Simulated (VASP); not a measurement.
# Rb (Cmcm) in VASP: notebook, part 2 of 2

VASP 6.6.1. Earlier steps stand in the parts before.

## (4) Relaxation of cell and atoms, PBE

This run uses another cell than the first one, of 95.31 Å³/atom.

The input, INCAR:

```
SYSTEM = Rb
PREC = Accurate ; ENCUT = 600
EDIFF = 1E-6 ; ISMEAR = 0
SIGMA = 0.1 ; LREAL = .FALSE.
LASPH = .TRUE. ; NELM = 100
ALGO = Fast ; ISIF = 3
LWAVE = .FALSE. ; LCHARG = .FALSE.
GGA = PE ; IBRION = 2
NSW = 100 ; EDIFFG = -0.005
```

The input, KPOINTS:

```
regular mesh
0
G
  10 10 6
  0 0 0
```

The input, POSCAR:

```
Rb
1.0
    2.5381762600     -4.4447189800      0.0000000000
    2.5381762600      4.4447189800      0.0000000000
    0.0000000000      0.0000000000      8.4480028000
Rb
2
Direct
    0.8397112600      0.1602887400      0.7500000000
    0.1602887400      0.8397112600      0.2500000000
```

Potentials or basis: VASP PAW PBE potentials, release 64 (Rb_sv).

Started as:

```console
cat potpaw_PBE.64/Rb_sv/POTCAR > POTCAR
mpirun -np 1 vasp_std > vasp.out
```

OUTCAR:

```text
SYSTEM = Rb
   PREC = Accurate
   ENCUT = 600
   EDIFF = 1E-6
   ISMEAR = 0
   LREAL = .FALSE.
   LASPH = .TRUE.
   NELM = 100
   ISIF = 3
   GGA = PE
   IBRION = 2
   NSW = 100
   EDIFFG = -0.005

 ion  position               nearest neighbor table
   1  0.840  0.160  0.750-   2 5.10   2 5.10   2 5.18   2 5.18   2 5.18   2 5.18
   2  0.160  0.840  0.250-   1 5.10   1 5.10   1 5.18   1 5.18   1 5.18   1 5.18

  LATTYP: Found a base centered orthorhombic cell.
 ALAT       =     5.0763525200
 B/A-ratio  =     1.7511466993
 C/A-ratio  =     1.6641875769

  Lattice vectors:

 A1 = (   2.5381762600,  -4.4447189800,   0.0000000000)
 A2 = (   2.5381762600,   4.4447189800,   0.0000000000)
 A3 = (   0.0000000000,   0.0000000000,   8.4480028000)

Analysis of symmetry for initial positions (statically):
=====================================================================
 Subroutine PRICEL returns:
 Original cell was already a primitive cell.

 Routine SETGRP: Setting up the symmetry group for a
 base centered orthorhombic supercell.

 Subroutine GETGRP returns: Found  8 space group operations
 (whereof  4 operations were pure point group operations)
 out of a pool of  8 trial point group operations.

The static configuration has the point symmetry C_2h.
 The point group associated with its full space group is D_2h.

Analysis of symmetry for dynamics (positions and initial velocities):
=====================================================================
 Subroutine PRICEL returns:
 Original cell was already a primitive cell.

 Routine SETGRP: Setting up the symmetry group for a
 base centered orthorhombic supercell.

 Subroutine GETGRP returns: Found  8 space group operations
 (whereof  4 operations were pure point group operations)
 out of a pool of  8 trial point group operations.

The dynamic configuration has the point symmetry C_2h.
 The point group associated with its full space group is D_2h.

 Subroutine INISYM returns: Found  8 space group operations
 (whereof  4 operations are pure point group operations),
 and found     1 'primitive' translations

----------------------------------------------------------------------------------------

                                     Primitive cell

  volume of cell :     190.6120

  direct lattice vectors                    reciprocal lattice vectors
     2.538176260 -4.444718980  0.000000000     0.196991835 -0.112493051  0.000000000
     2.538176260  4.444718980  0.000000000     0.196991835  0.112493051  0.000000000
     0.000000000  0.000000000  8.448002800     0.000000000  0.000000000  0.118371173

  length of vectors
     5.118385052  5.118385052  8.448002800     0.226849002  0.226849002  0.118371173

  position of ions in fractional coordinates (direct lattice)
     0.839711260  0.160288740  0.750000000
     0.160288740  0.839711260  0.250000000

  ion indices of the primitive-cell ions
   primitive index   ion index
                 1           1
                 2           2

----------------------------------------------------------------------------------------

 KPOINTS: regular mesh

Automatic generation of k-mesh.
 Grid dimensions read from file:
[... 59 lines left out ...]
   ISPIN  =      1    spin polarized calculation?
   LNONCOLLINEAR =      F non collinear calculations
   LSORBIT =      F    spin-orbit coupling
   LASPH  =      T    aspherical Exc in radial PAW
   ENCUT  =  600.0 eV  44.10 Ry    6.64 a.u.  10.22 10.22 16.87*2*pi/ulx,y,z
   NELM   =    100;   NELMIN=  2; NELMDL= -5     # of ELM steps
   EDIFF  = 0.1E-05   stopping-criterion for ELM
   LREAL  =      F    real-space projection
   EDIFFG = -.5E-02   stopping-criterion for IOM
   NSW    =    100    number of steps for IOM
   IBRION =      2    ionic relax: 0-MD 1-quasi-New 2-CG
   NFREE  =      1    steps in history (QN), initial steepest desc. (CG)
   ISIF   =      3    stress and relaxation
   ISYM   =      2    0-nonsym 1-usesym 2-fastsym
   POTIM  = 0.5000    time-step for ionic-motion
   TEBEG  =    0.0;   TEEND  =   0.0 temperature during run
   PSTRESS=    0.0 pullay stress
   NELECT =      18.0000    total number of electrons
   NUPDOWN=      -1.0000    fix difference up-down
   EMIN   =  10.00;   EMAX   =-10.00  energy-range for DOS
   EFERMI =   0.00;   METHOD = LEGACY
   ISMEAR =     0;   SIGMA  =   0.10  broadening in eV -4-tet -1-fermi 0-gaus
   EFERMI_NEDOS =   21; number of points for ismear=-14 and -15
   IALGO  =     68    algorithm
   IMIX   =      4    mixing-type and parameters
     AMIX     =   0.40;   BMIX     =  1.00
     AMIX_MAG =   1.60;   BMIX_MAG =  1.00
  volume/ion in A,a.u.               =      95.31       643.16
  Fermi-wavevector in a.u.,A,eV,Ry     =   0.745502  1.408795  7.561759  0.555774
  Thomas-Fermi vector in A             =   1.841104
   LORBIT       =      0    0 simple, 1 ext, 2 COOP (PROOUT), +10 PAW based schemes
   GGA     = PE    functional components
   LHFCALC =     F    Hartree Fock is set to
   AEXX    =    0.0000 exact exchange contribution
   IVDW    =     0    specifies the selected vdW correction
   LEPSILON=     F    determine dielectric tensor
   LRPA    =     F    only Hartree local field effects (RPA)
 conjugate gradient relaxation of ions
 non-spin polarized calculation
 RMM-DIIS sequential band-by-band and
 Gauss-broadening in eV      SIGMA  =   0.10
  energy-cutoff  :      600.00
  volume of cell :      190.61
 maximum number of plane-waves:      6388
 NGX is ok and might be reduce to    42

--------------------------------------- Ionic step        1  -------------------------------------------

 number of electron      18.0000000 magnetization

 Free energy of the ion-electron system (eV)
  ---------------------------------------------------
  ext. energy  EPLUGINS =         0.00000000
  ---------------------------------------------------
  free energy    TOTEN  =        -1.87627442 eV

  energy without entropy =       -1.86706472  energy(sigma->0) =       -1.87166957

------------------------ aborting loop because EDIFF is reached ----------------------------------------

  FORCE on cell =-STRESS in cart. coord.  units (eV):
  Direction    XX          YY          ZZ          XY          YZ          ZX
  --------------------------------------------------------------------------------------
  -------------------------------------------------------------------------------------
  Total       -0.0970547     -0.0906838     -0.1914000      0.0000000      0.0000000      0.0000000
  in kB       -0.8157871     -0.7622369     -1.6088016      0.0000000      0.0000000      0.0000000
  external PRESSURE =      -1.0622752 kB  Pullay stress =       0.0000000 kB
[... 275 lines left out ...]
--------------------------------------- Ionic step        9  -------------------------------------------

 number of electron      18.0000000 magnetization

 Free energy of the ion-electron system (eV)
  ---------------------------------------------------
  ext. energy  EPLUGINS =         0.00000000
  ---------------------------------------------------
  free energy    TOTEN  =        -1.87979194 eV

  energy without entropy =       -1.87118956  energy(sigma->0) =       -1.87549075

 E-fermi :  -0.0113     XC(G=0):  -5.4574

 val. band max:       -0.0157807934   @ k =  -0.4000   0.4000   0.5000
 cond. band min:       0.0088314753   @ k =  -0.2000   0.1000   0.1667
 fundamental gap:      0.0246122686
 Fermi energy:        -0.0113358154

 k-point     1 :       0.0000    0.0000    0.0000
  band No.  band energies     occupation
      1     -28.8930      2.00000
      2     -28.8890      2.00000
      3     -13.0320      2.00000
      4     -12.9530      2.00000
      5     -12.9492      2.00000
      6     -12.9373      2.00000
      7     -12.9372      2.00000
      8     -12.9355      2.00000
      9      -1.9639      2.00000
     10       0.1706      0.01008
     11       0.6976      0.00000
     12       3.3796      0.00000
     13       3.5886      0.00000
[... 354 lines left out ...]
  band No.  band energies     occupation
      1     -28.8887      2.00000
      2     -28.8882      2.00000
      3     -13.0063      2.00000
      4     -12.9948      2.00000
      5     -12.9879      2.00000
      6     -12.9792      2.00000
      7     -12.9737      2.00000
      8     -12.9681      2.00000
      9       0.3007      0.00001
     10       0.9069      0.00000
     11       0.9840      0.00000
     12       1.5498      0.00000
     13       2.2610      0.00000

 [... further k-points ...]

------------------------ aborting loop because EDIFF is reached ----------------------------------------

  FORCE on cell =-STRESS in cart. coord.  units (eV):
  Direction    XX          YY          ZZ          XY          YZ          ZX
  --------------------------------------------------------------------------------------
  -------------------------------------------------------------------------------------
  Total        0.0028211      0.0042979      0.0081454      0.0000000      0.0000000      0.0000000
  in kB        0.0247559      0.0377155      0.0714782      0.0000000      0.0000000      0.0000000
  external PRESSURE =       0.0446499 kB  Pullay stress =       0.0000000 kB
[... 17 lines left out ...]
  FREE ENERGIE OF THE ION-ELECTRON SYSTEM (eV)
  ---------------------------------------------------
  free  energy   TOTEN  =        -1.8797919371 eV

  energy  without entropy=       -1.8711895562  energy(sigma->0) =       -1.87549075

 reached required accuracy - stopping structural energy minimisation
```

Wall time 65 min (1 thread of Intel Xeon 8259CL, shared host); peak memory 0.6 GiB.

What came out:

* Free energy: -1.8798 eV
* Relaxed volume: 91.29 Å³/atom
* Relaxed cell: a = 5.093 Å, b = 5.093 Å, c = 8.182 Å, α = 90.00°, β = 90.00°, γ = 120.66°
* Space group after relaxing (to 0.1 Å): Cmcm (No. 63)
* Energy gained by relaxing: 1.8 meV/atom
* Ionic steps: 9
* Pressure after relaxing: 0.0 GPa
* Largest force after relaxing: 0.005 eV/Å
* Band gap on the k mesh: zero (bands 9 and 10 overlap by 2.09 eV)

Forces on the atoms (eV/Å):
```
Rb   0.000  0.005  0.000
Rb   0.000 -0.005  0.000
```

Step by step:
| step | energy change (eV) | largest force (eV/Å) | pressure (GPa) | volume (Å³) |
| --- | --- | --- | --- | --- |
| 1 | 0.0000 | 0.0042 | -0.11 | 190.61 |
| 2 | -0.0012 | 0.0042 | -0.09 | 188.87 |
| 3 | -0.0031 | 0.0043 | -0.01 | 183.72 |
| 4 | -0.0032 | 0.0042 | 0.00 | 182.27 |
| 5 | -0.0032 | 0.0043 | 0.02 | 181.85 |
| 6 | -0.0032 | 0.0042 | 0.01 | 182.10 |
| 7 | -0.0033 | 0.0048 | 0.01 | 182.19 |
| 8 | -0.0035 | 0.0052 | 0.01 | 182.46 |
| 9 | -0.0035 | 0.0046 | 0.00 | 182.58 |

Final structure:
```
Rb
1.0
     2.52115   -4.42528    0.00000
     2.52115    4.42528    0.00000
     0.00000    0.00000    8.18235
Rb
2
Cartesian
  2.5212 -3.0035 6.1368
  2.5212 3.0035 2.0456
```

Levels at points of the mesh, in eV from the Fermi level:
| k point | band 5 | band 6 | band 7 | band 8 | band 9 | band 10 | band 11 | band 12 | band 13 |
| --- | --- | --- | --- | --- | --- | --- | --- | --- | --- |
| (0.00, 0.00, 0.00) | -12.94 | -12.93 | -12.93 | -12.92 | -1.95 | 0.18 | 0.71 | 3.39 | 3.60 |
| (0.50, 0.00, 0.00) | -12.98 | -12.96 | -12.95 | -12.94 | 0.04 | 0.33 | 1.32 | 1.56 | 2.13 |
| (0.50, 0.50, 0.00) | -12.98 | -12.96 | -12.95 | -12.94 | 0.03 | 0.27 | 1.36 | 1.59 | 2.01 |
| (0.00, 0.00, 0.50) | -12.93 | -12.93 | -12.93 | -12.93 | -1.27 | -1.27 | 2.38 | 2.38 | 3.46 |
| (0.50, 0.00, 0.50) | -12.95 | -12.95 | -12.95 | -12.95 | 0.43 | 0.43 | 0.92 | 0.92 | 2.56 |
| (0.50, 0.50, 0.50) | -12.95 | -12.95 | -12.95 | -12.95 | 0.39 | 0.39 | 0.90 | 0.90 | 2.54 |

## (5) Summary

| cell | k mesh | gap on the mesh (eV) | pressure (GPa) |
| --- | --- | --- | --- |
| relaxed to 50 GPa from a = 3.139, b = 3.139, c = 5.242 Å, angles 90.0, 90.0, 120.1°, 2 atoms, atomic positions A | 16 × 16 × 8 | none | 50.0 |
| relaxed to 4 GPa from a = 4.570, b = 4.570, c = 7.374 Å, angles 90.0, 90.0, 120.5°, 2 atoms, atomic positions B | 10 × 10 × 6 | none | 4.0 |
| relaxed from a = 5.118, b = 5.118, c = 8.448 Å, angles 90.0, 90.0, 120.5°, 2 atoms, atomic positions C | 10 × 10 × 6 | none | 0.0 |

Alike in all rows: task relaxation of cell and atoms; level PBE; potentials or basis VASP PAW PBE potentials, release 64 (Rb_sv); no spin polarisation; cutoff (eV) 600; smearing gaussian 0.1 eV.

Caveats: the cell is relaxed towards a set pressure, so the run minimises the enthalpy, not the energy (at least some runs); the volume moved by over 15 % at a fixed basis, so the end points are rough (at least some runs).

Total energies depend on the potentials used, so only differences within one code and one set of settings carry meaning.

The gap in the log of VASP goes by the Fermi energy; the results here count the filled bands.